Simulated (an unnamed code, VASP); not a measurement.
# Two plane-wave programs on Be4Se3

```
Be Se
1.0
     3.52629    0.00000    0.00000
     0.00000    3.52629    0.00000
     0.00000    0.00000    9.31508
Be Se
4 3
Direct
  0.00000 0.50000 0.56815
  0.00000 0.50000 0.14265
  0.50000 0.00000 0.85735
  0.50000 0.00000 0.43185
  0.50000 0.50000 0.71290
  0.00000 0.00000 0.00000
  0.50000 0.50000 0.28710
```

Alike in both runs: functional PBE; k mesh 10 × 10 × 4; occupations gaussian, width 0.02 eV; no spin polarisation.

The unnamed code relaxed the structure, and its values are those at the end. VASP's run is a single point on that final structure, the one shown.

```csv
,VASP,unnamed code
version,VASP 6.6.1,unnamed code
potentials or method,"VASP PAW PBE potentials, release 64 (Be, Se)","scalar-relativistic, plane waves, PAW"
plane-wave cutoff (eV),520,420
valence electrons in the cell,26,56
```

VASP gave:

* gap on the k mesh at the Fermi level (eV): 0.48
* least direct gap on the mesh (eV): 1.81
* pressure (GPa): 0.2
* rms of the force components (eV/Å): 0.008

**Question.** Estimate the unnamed code's values.

**Answer.** gap on the k mesh at the Fermi level (eV): 0.49; least direct gap on the mesh (eV): 1.82; pressure (GPa): 0.0; rms of the force components (eV/Å): 0.003.

VASP's potentials hold 26 valence electrons a cell and the unnamed code's 56, so a difference there can come from the potentials and not from the codes.

How long it took:

|  | unnamed code | VASP |
| --- | --- | --- |
| wall time | 78 s | not given |
| run on | 1 thread | 1 core |
| processor | Intel Xeon Platinum 8259CL (Skylake/Cascade Lake) | Intel Xeon 6975P-C (Granite Rapids) |
| launch command | `dft run input.yaml --threads 1 --pin off --max-ram 2560MiB --backend cpu --events-out ev --progress --plain --runs-dir out` | `mpirun -np 1 vasp_std > vasp.out` |

Each time is that of a single run on a host shared with other jobs, which can slow it. The unnamed code's time covers its whole relaxation, of 4 steps. The unnamed code was a development build.
